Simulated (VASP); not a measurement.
Wanted: the native input for a VASP 6.6.1 run.

```yaml
Task: relaxation of cell and atoms
Functional: r2SCAN
Potentials_or_basis: VASP PAW PBE potentials, release 64 (Zn, S)
Cutoff: 600 eV
k_mesh: 8 × 8 × 8
Occupations: gaussian, width 0.01 eV
Spin: no spin polarisation
Target_pressure: 7 GPa
Dipole_correction: no
Further_INCAR_settings: ALGO = Normal; EDIFF = 1e-06; IBRION = 2; EDIFFG = -0.002; NSW = 100; ISIF = 3
```

Crystal: ZnS.

```
CELL_PARAMETERS angstrom
0.00000 2.69452 2.69452
2.69452 0.00000 2.69452
2.69452 2.69452 0.00000
ATOMIC_POSITIONS crystal
Zn 0.75000 0.75000 0.75000
S 0.00000 0.00000 0.00000
```

The input as run:

POSCAR

```
ZnS
1.0
    0.0000000000      2.6945166844      2.6945166844
    2.6945166844      0.0000000000      2.6945166844
    2.6945166844      2.6945166844      0.0000000000
Zn S
1 1
Direct
    0.7500000000      0.7500000000      0.7500000000
    0.0000000000      0.0000000000      0.0000000000
```

INCAR.step1

```
PREC = Accurate
ENCUT = 600
ISMEAR = 0
SIGMA = 0.01
LREAL = False
LASPH = True
NELM = 60
GGA = PE
ALGO = Normal
EDIFF = 1E-4
LWAVE = True
LCHARG = False
```

INCAR.step2

```
PREC = Accurate
ENCUT = 600
EDIFF = 1E-6
ISMEAR = 0
SIGMA = 0.01
LREAL = False
LASPH = True
NELM = 60
ALGO = Normal
ISIF = 3
LWAVE = False
LCHARG = False
METAGGA = R2SCAN
LMIXTAU = True
IBRION = 2
NSW = 100
EDIFFG = -0.002
PSTRESS = 70.0
ISTART = 1
```

KPOINTS

```
Automatic mesh
0
Gamma
  8 8 8
```

Potentials or basis: VASP PAW PBE potentials, release 64 (Zn, S).

Run with:

```console
$ cat potpaw_PBE.64/Zn/POTCAR potpaw_PBE.64/S/POTCAR > POTCAR
$ cp INCAR.step1 INCAR
$ mpirun -np 1 vasp_std > vasp.out
$ cp INCAR.step2 INCAR
$ mpirun -np 1 vasp_std > vasp.out
```

It gave:

The relaxed volume is 18.16 Å³/atom. The relaxed cell is a = 3.717 Å, b = 3.717 Å, c = 3.717 Å, α = 60.00°, β = 60.00°, γ = 60.00°. The space group after relaxing (to 0.1 Å) is F-43m (No. 216) and the energy change on relaxing (the run minimises the enthalpy) is +27.8 meV/atom. The ionic steps are 13, the pressure after relaxing is 7.0 GPa and the band gap on the k mesh is 3.07 eV.

Caveat: the cell is relaxed towards a set pressure, so the run minimises the enthalpy, not the energy; the PAW data sets were made with another functional, which shifts forces and pressure a little.

It took 8 min on 1 thread of Intel(R) Xeon(R) Platinum 8259CL CPU @ 2.50GHz (Skylake/Cascade Lake), on a shared host, peak memory 0.18 GiB.
